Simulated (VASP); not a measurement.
# C (P6_3/mmc) in VASP: further runs

Runs on C. Level: PBEsol+D3(BJ). Tasks: single point.

Program: VASP 6.6.1. These are calculated values, not measurements. Logs are shortened: lines on timing, memory, paths and dates and some standing lists are left out, and cuts for length are marked.

### Step 1. The cell of the first run

The structure is hexagonal, space group P6_3/mmc (No. 194). The conventional cell has a = 2.301 Å, b = 2.301 Å, c = 6.785 Å, α = 90.00°, β = 90.00°, γ = 120.00°. Within 1.8 Å of C (site symmetry -6m2) lie 3 C at 1.33 Å. C (site symmetry -6m2) has 3 C at 1.33 Å within 1.8 Å.

### Step 2. Single point, PBEsol+D3(BJ) (7.78 Å³/atom)

File INCAR:

```
ALGO     = Normal         # electronic algorithm
EDIFF    = 1E-7           # SCF threshold, eV
ENCUT    = 520            # plane-wave cutoff, eV
GGA      = PS             # functional
ISIF     = 2              # what is computed and relaxed
ISMEAR   = 0              # smearing method
IVDW     = 12             # dispersion correction
LASPH    = True           # aspherical terms in the spheres
LCHARG   = True           # write CHGCAR
LELF     = True           # ELF
LREAL    = False          # projectors in reciprocal space
LVHAR    = True         
LWAVE    = False          # write WAVECAR
NBANDS   = 16             # bands
NELM     = 100            # most SCF steps
PREC     = Accurate       # precision mode
SIGMA    = 0.15           # smearing width, eV
```

File KPOINTS:

```
k-points
0
Gamma
  21 21 8
```

File POSCAR:

```
C
1.0
    2.3014816756      0.0000000000      0.0000000000
   -1.1507408378      1.9931415974      0.0000000000
    0.0000000000      0.0000000000      6.7849981279
C
4
Direct
    0.0000000000      0.0000000000      0.0025000000
    0.0000000000      0.0000000000      0.5025000000
    0.3333333333      0.6666666667      0.0025000000
    0.6666666667      0.3333333333      0.5025000000
```

Potentials or basis: VASP PAW PBE potentials, release 64 (C).

On the command line:

```bash
> cat potpaw_PBE.64/C/POTCAR > POTCAR
> mpirun -np 1 vasp_std > vasp.out
```

OUTCAR:

```text
EDIFF = 1E-7
   ENCUT = 520
   GGA = PS
   ISIF = 2
   ISMEAR = 0
   IVDW = 12
   LASPH = True
   LREAL = False
   NELM = 100
   PREC = Accurate
 IVDW          = 12

 ion  position               nearest neighbor table
   1  0.000  0.000  0.002-   3 1.33   3 1.33   3 1.33
   2  0.000  0.000  0.502-   4 1.33   4 1.33   4 1.33
   3  0.333  0.667  0.002-   1 1.33   1 1.33   1 1.33
   4  0.667  0.333  0.502-   2 1.33   2 1.33   2 1.33

  LATTYP: Found a hexagonal cell.
 ALAT       =     2.3014816756
 C/A-ratio  =     2.9481000000

  Lattice vectors:

 A1 = (   2.3014816756,   0.0000000000,   0.0000000000)
 A2 = (  -1.1507408378,   1.9931415974,   0.0000000000)
 A3 = (   0.0000000000,   0.0000000000,   6.7849981279)

Analysis of symmetry for initial positions (statically):
=====================================================================
 Subroutine PRICEL returns:
 Original cell was already a primitive cell.

 Routine SETGRP: Setting up the symmetry group for a
 hexagonal supercell.

 Subroutine GETGRP returns: Found 24 space group operations
 (whereof  6 operations were pure point group operations)
 out of a pool of 24 trial point group operations.

The static configuration has the point symmetry C_3v.
 The point group associated with its full space group is D_6h.

Analysis of symmetry for dynamics (positions and initial velocities):
=====================================================================
 Subroutine PRICEL returns:
 Original cell was already a primitive cell.

 Routine SETGRP: Setting up the symmetry group for a
 hexagonal supercell.

 Subroutine GETGRP returns: Found 24 space group operations
 (whereof  6 operations were pure point group operations)
 out of a pool of 24 trial point group operations.

The dynamic configuration has the point symmetry C_3v.
 The point group associated with its full space group is D_6h.

 Subroutine INISYM returns: Found 24 space group operations
 (whereof  6 operations are pure point group operations),
 and found     1 'primitive' translations

----------------------------------------------------------------------------------------

                                     Primitive cell

  volume of cell :      31.1240

  direct lattice vectors                    reciprocal lattice vectors
     2.301481676  0.000000000  0.000000000     0.434502699  0.250860250  0.000000000
    -1.150740838  1.993141597  0.000000000     0.000000000  0.501720501  0.000000000
     0.000000000  0.000000000  6.784998128     0.000000000  0.000000000  0.147383976

[... 92 lines left out ...]
   NFREE  =      0    steps in history (QN), initial steepest desc. (CG)
   ISIF   =      2    stress and relaxation
   ISYM   =      2    0-nonsym 1-usesym 2-fastsym
   POTIM  = 0.5000    time-step for ionic-motion
   TEBEG  =    0.0;   TEEND  =   0.0 temperature during run
   PSTRESS=    0.0 pullay stress
   NELECT =      16.0000    total number of electrons
   NUPDOWN=      -1.0000    fix difference up-down
   EMIN   =  10.00;   EMAX   =-10.00  energy-range for DOS
   EFERMI =   0.00;   METHOD = LEGACY
   ISMEAR =     0;   SIGMA  =   0.15  broadening in eV -4-tet -1-fermi 0-gaus
   EFERMI_NEDOS =   21; number of points for ismear=-14 and -15
   IALGO  =     38    algorithm
   IMIX   =      4    mixing-type and parameters
     AMIX     =   0.40;   BMIX     =  1.00
     AMIX_MAG =   1.60;   BMIX_MAG =  1.00
  volume/ion in A,a.u.               =       7.78        52.51
  Fermi-wavevector in a.u.,A,eV,Ry     =   1.311444  2.478269 23.400454  1.719885
  Thomas-Fermi vector in A             =   2.441905
   LORBIT       =      0    0 simple, 1 ext, 2 COOP (PROOUT), +10 PAW based schemes
   GGA     = PS    functional components
   LHFCALC =     F    Hartree Fock is set to
   AEXX    =    0.0000 exact exchange contribution
   IVDW    =    12    specifies the selected vdW correction
   LEPSILON=     F    determine dielectric tensor
   LRPA    =     F    only Hartree local field effects (RPA)
 non-spin polarized calculation
 Gauss-broadening in eV      SIGMA  =   0.15
  energy-cutoff  :      520.00
  volume of cell :       31.12
 maximum number of plane-waves:       860
 NGX is ok and might be reduce to    18

 number of electron      15.9999997 magnetization

 Free energy of the ion-electron system (eV)
  ---------------------------------------------------
  ext. energy  EPLUGINS =         0.00000000
  ---------------------------------------------------
  free energy    TOTEN  =       -37.20268647 eV

  energy without entropy =      -37.20180407  energy(sigma->0) =      -37.20224527

 E-fermi :   5.7803     XC(G=0): -10.8755

 val. band max:        5.7801250272   @ k =   0.3333   0.3333   0.2500
 cond. band min:       5.7890078656   @ k =   0.3333   0.3333   0.3750
 fundamental gap:      0.0088828384
 Fermi energy:         5.7802571543

 k-point     1 :       0.0000    0.0000    0.0000
  band No.  band energies     occupation
      1     -15.5112      2.00000
      2     -15.2546      2.00000
      3      -4.1756      2.00000
      4      -2.4210      2.00000
      5       2.9562      2.00000
      6       2.9562      2.00000
[... 433 lines left out ...]
      3      -2.0457      2.00000
      4      -1.6103      2.00000
      5      -1.5506      2.00000
      6      -0.4010      2.00000
[... 8 lines left out ...]
     15      20.4757      0.00000
     16      20.6469      0.00000

 [... further k-points ...]

------------------------ aborting loop because EDIFF is reached ----------------------------------------

 Edisp (eV)   -0.39669

 E8    (eV) :    -0.1930

  FORCE on cell =-STRESS in cart. coord.  units (eV):
  Direction    XX          YY          ZZ          XY          YZ          ZX
  --------------------------------------------------------------------------------------
  -------------------------------------------------------------------------------------
  Total      21.58953    21.58953    -0.26159     0.00000     0.00000     0.00000
  in kB    1111.36928  1111.36928   -13.46616     0.00000     0.00000     0.00000
  external pressure =      736.42 kB  Pullay stress =        0.00 kB

 VOLUME and BASIS-vectors are now :
 -----------------------------------------------------------------------------
  energy-cutoff  :      520.00
  volume of cell :       31.12
      direct lattice vectors                 reciprocal lattice vectors
     2.301481676  0.000000000  0.000000000     0.434502699  0.250860250  0.000000000
    -1.150740838  1.993141597  0.000000000     0.000000000  0.501720501  0.000000000
     0.000000000  0.000000000  6.784998128     0.000000000  0.000000000  0.147383976

 POSITION                                       TOTAL-FORCE (eV/Angst)
 -----------------------------------------------------------------------------------
      0.00000      0.00000      0.01696        -0.000000      0.000000     -0.000000
      0.00000      0.00000      3.40946         0.000000     -0.000000      0.000000
     -0.00000      1.32876      0.01696         0.000000     -0.000000      0.000000
      1.15074      0.66438      3.40946         0.000000      0.000000      0.000000
 -----------------------------------------------------------------------------------
    total drift:                                0.000000      0.000000      0.000004

  FREE ENERGIE OF THE ION-ELECTRON SYSTEM (eV)
  ---------------------------------------------------
  free  energy   TOTEN  =       -37.5993806508 eV

  energy  without entropy=      -37.5984982542  energy(sigma->0) =      -37.59893945
```

Run time: 100 s. Hardware: 1 thread of AMD EPYC 7R13 (Zen 3), shared host; peak memory 0.18 GiB.

What came out:

| Property | Result |
| --- | --- |
| Free energy | -37.5994 eV |
| Pressure | 73.6 GPa |
| Band gap on the k mesh | zero (bands 8 and 9 overlap by 0.02 eV) |
| Dispersion energy per atom | -0.099 eV |

Stress tensor (GPa, compression positive):
```
111.14   0.00   0.00
  0.00 111.14   0.00
  0.00   0.00  -1.35
```

Caveat: the stress differs along the axes, from -1 to 111 GPa; the PAW data sets were made with another functional, which shifts forces and pressure a little.

### Step 3. Single point, PBEsol+D3(BJ) (7.78 Å³/atom)

File INCAR:

```
SYSTEM = C
ALGO = Normal
EDIFF = 1E-6
ENCUT = 520
GGA = PS
ISIF = 2
ISMEAR = 0
IVDW = 12
LASPH = .True.
LCHARG = .True.
LELF = .True.
LREAL = .False.
LVHAR = .True.
LWAVE = .False.
NBANDS = 16
NELM = 60
PREC = Accurate
SIGMA = 0.15
```

File KPOINTS:

```
k-points
0
Gamma
  21 21 8
  0 0 0
```

File POSCAR:

```
C
1.0
    2.4152223211      0.0000000000      0.0000000000
   -1.2076111606      2.0916438859      0.0000000000
    0.0000000000      0.0000000000      6.1609906189
C
4
Direct
    0.0000000000      0.0000000000      0.0025000000
    0.0000000000      0.0000000000      0.5025000000
    0.3333333333      0.6666666667      0.0025000000
    0.6666666667      0.3333333333      0.5025000000
```

Potentials or basis: VASP PAW PBE potentials, release 64 (C).

On the command line:

```bash
> cat potpaw_PBE.64/C/POTCAR > POTCAR
> mpirun -np 1 vasp_std > vasp.out
```

Wall time 70 s (1 thread of AMD EPYC 7R13 (Zen 3), shared host); peak memory 0.18 GiB.

It converged, with:

| Quantity | Value |
| --- | --- |
| Free energy | -38.8897 eV |
| Pressure | 20.3 GPa |
| Band gap on the k mesh | zero (bands 8 and 9 overlap by 0.07 eV) |
| Dispersion energy per atom | -0.118 eV |

Stress tensor (GPa, compression positive):
```
28.69  0.00  0.00
 0.00 28.69  0.00
 0.00  0.00  3.44
```

Levels at points of the mesh, in eV from the Fermi level:
```csv
k point,band 5,band 6,band 7,band 8,band 9,band 10,band 11,band 12
"(0.00, 0.00, 0.00)",-2.90,-2.90,-2.86,-2.86,4.68,8.74,8.74,8.84
"(0.00, 0.00, 0.50)",-2.88,-2.88,-2.88,-2.88,8.10,8.10,8.79,8.79
```

Caveat: the stress differs along the axes, from 3 to 29 GPa; the PAW data sets were made with another functional, which shifts forces and pressure a little.
